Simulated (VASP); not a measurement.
The system is WS2.

```
W S
1.0
     3.18000    0.00000    0.00000
    -1.59000    2.75396    0.00000
     0.00000    0.00000   12.50000
W S
2 4
Cartesian
  0.0000 1.8360 3.1250
  1.5900 0.9180 9.3750
  0.0000 1.8360 7.8125
  0.0000 1.8360 10.9375
  1.5900 0.9180 1.5625
  1.5900 0.9180 4.6875
```

- Program: VASP 6.6.1
- Task: relaxation of cell and atoms
- Functional: revPBE
- Dispersion: D3(BJ)
- Potentials or basis: VASP PAW PBE potentials, release 64 (W_sv, S)
- Cutoff: 500 eV
- k mesh: 8 × 8 × 2
- Occupations: fermi-dirac, width 0.1 eV
- Spin: no spin polarisation

At the start: pressure -3.4 GPa; volume 18.24 Å³/atom.

**Question.** How do energy, volume and symmetry change on relaxing?

**Answer.** Over 13 steps the energy falls by 24.9 meV/atom and the volume is 16.67 Å³/atom (-8.6 %); space group P6_3/mmc (No. 194, to 0.1 Å) before and after.

The path:
```csv
step,energy change (eV),largest force (eV/Å),pressure (GPa),volume (Å³)
1,0.0000,0.2007,-3.36,109.47
2,-0.0022,0.9202,4.94,103.52
3,-0.0371,0.5556,0.64,106.39
4,-0.0683,0.1134,-0.29,104.98
5,-0.0684,0.0827,-0.35,104.88
6,-0.1034,0.0728,-0.24,103.44
7,-0.1479,0.0374,0.41,100.15
8,-0.1485,0.0228,0.59,99.53
9,-0.1486,0.0274,0.54,99.71
10,-0.1444,0.1796,-1.61,100.77
11,-0.1492,0.0256,-0.01,99.98
12,-0.1492,0.0146,0.04,100.04
13,-0.1493,0.0027,0.02,100.01
```

Final structure:
```
W S
1.0
     3.13405    0.00000    0.00000
    -1.56703    2.71417    0.00000
     0.00000    0.00000   11.75737
W S
2 4
Direct
  0.33333 0.66667 0.25000
  0.66667 0.33333 0.75000
  0.33333 0.66667 0.61578
  0.33333 0.66667 0.88422
  0.66667 0.33333 0.11578
  0.66667 0.33333 0.38422
```

Caveat: the PAW data sets were made with another functional, which shifts forces and pressure a little.

The revPBE+D3(BJ) cell relaxation behind this (6 atoms in its input) took 7.7 min of wall time on one MPI rank of Intel Xeon (Emerald Rapids). Command: `mpirun -np 1 vasp_std > vasp.out`. The host was shared, so the time is rough.
